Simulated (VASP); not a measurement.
CmSb, 2 atoms in the cell. It takes space group Fm-3m (No. 225, cubic). Conventional cell: a = 6.775 Å, b = 6.775 Å, c = 6.775 Å, α = 90.00°, β = 90.00°, γ = 90.00°. Within 4.5 Å of Cm (site symmetry m-3m) lie 6 Sb at 3.39 Å. Sb (site symmetry m-3m) has 6 Cm at 3.39 Å within 4.5 Å. 

- Program: VASP 6.6.1
- Task: single point
- Functional: PBEsol
- Potentials or basis: VASP PAW PBE potentials, release 64 (Cm, Sb)
- Cutoff: 520 eV
- k mesh: 6 × 6 × 6
- Occupations: gaussian, width 0.05 eV
- Spin: collinear spin
- Starting moments: [7.0, 0.0] μB
- Dipole correction: no
- Further INCAR settings: ALGO = Fast; EDIFF = 1e-06; NBANDS = 22

Potentials or basis: VASP PAW PBE potentials, release 64 (Cm, Sb).

The run is started by

```console
$ cat potpaw_PBE.64/Cm/POTCAR potpaw_PBE.64/Sb/POTCAR > POTCAR
$ mpirun -np 1 vasp_std > vasp.out
```

Hardware: 1 thread of AMD EPYC 9R45 96-Core Processor (Zen 5), with other jobs on the host.

Task: Estimate the wall time of this run.

Result: Run time: 2.9 min on 1 thread of AMD EPYC 9R45 96-Core Processor (Zen 5) (shared host), peak memory 0.26 GiB. Counts: scf iterations 48, k points 16.
